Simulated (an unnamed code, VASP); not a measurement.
One calculation of TiRuN2, two programs

File POSCAR:

```
TiRuN2
1.0
    3.0898383595      0.0000000000      0.0000000000
   -1.5449191797      2.6758785129      0.0000000000
    0.0000000000      0.0000000000      5.2217245050
Ti Ru N
1 1 2
Direct
    0.0000000000      0.0000000000      0.9613258651
    0.3333333333      0.6666666667      0.4011775033
    0.3333333333      0.6666666667      0.7872498362
    0.6666666667      0.3333333333      0.2222467854
```

INCAR.step1

```
  ALGO = Normal
  EDIFF = 1E-5
  ENCUT = 660
  GGA = PE
  GGA_COMPAT = False
  ISMEAR = 0
  LASPH = True
  LCHARG = False
  LREAL = False
  LWAVE = True
  NBANDS = 26
  NELM = 120
  PREC = Accurate
  SIGMA = 0.1
```

File INCAR.step2:

```
  ALGO = Normal
  EDIFF = 1E-6
  ENCUT = 660
  GGA_COMPAT = False
  ISIF = 2
  ISMEAR = 0
  ISTART = 1
  LASPH = True
  LCHARG = False
  LMIXTAU = True
  LREAL = False
  LWAVE = False
  METAGGA = R2SCAN
  NBANDS = 26
  NELM = 120
  PREC = Accurate
  SIGMA = 0.1
```

File KPOINTS:

```
k-points
0
Gamma
  12 12 8
```

Input for the unnamed code:

```yaml
crystal:
  lattice:
    - [3.0898383595, 0.0, 0.0]
    - [-1.5449191797, 2.6758785129, 0.0]
    - [0.0, 0.0, 5.221724505]
  atoms:
    - { symbol: Ti, position: [0.0, 0.0, 0.9613258651] }
    - { symbol: Ru, position: [0.3333333333, 0.6666666667, 0.4011775033] }
    - { symbol: "N", position: [0.3333333333, 0.6666666667, 0.7872498362] }
    - { symbol: "N", position: [0.6666666667, 0.3333333333, 0.2222467854] }
basis:
  ecutwfc: 500
kpoints:
  mp_grid: { grid: [12, 12, 8] }
hamiltonian:
  xc: r2scan
scf:
  occupations: { method: gaussian, width: 0.1 }
output:
  forces: true
  stress: true
  eigenvalues: true
```

Alike in both runs: task single point; functional r2SCAN; k mesh 12 × 12 × 8; occupations gaussian, width 0.1 eV; no spin polarisation.

```csv
,VASP,unnamed code
version,VASP 6.6.1,unnamed code
potentials or method,"VASP PAW PBE potentials, release 64 (Ti_sv, Ru_pv, N)","scalar-relativistic, plane waves, PAW"
plane-wave cutoff (eV),660,500
valence electrons in the cell,36,38
```

```tsv
	VASP	unnamed code	unnamed code less VASP
gap on the k mesh at the Fermi level (eV)	none	none	-
pressure (GPa)	-2.4	-3.5	-1.13
traceless stress, the component that is largest in VASP (GPa)	0.91	0.95	+0.041
rms of the force components (eV/Å)	0.072	0.083	+0.0105
```

VASP's potentials were made for PBE, not for r2SCAN. Atom by atom the forces differ by 0.021 eV/Å (rms over components). A gap of «none» marks a metal or a gap that the smearing closes. With one functional, cell and mesh, what is left measures potentials, basis and numerics. VASP's potentials hold 36 valence electrons a cell and the unnamed code's 38, so a difference there can come from the potentials and not from the codes.

Time and hardware:

- unnamed code: 23 s of wall time on 1 thread of an Intel Xeon at 2.7 GHz, started by `dft run input.yaml --threads 1 --pin off --max-ram 2560MiB --backend cpu --events-out ev --progress --plain --runs-dir out`.

Each time is that of a single run on a host shared with other jobs, which can slow it. A run may also have computed things that aren't shown. The unnamed code was a development build. These times show the scale of the cost.
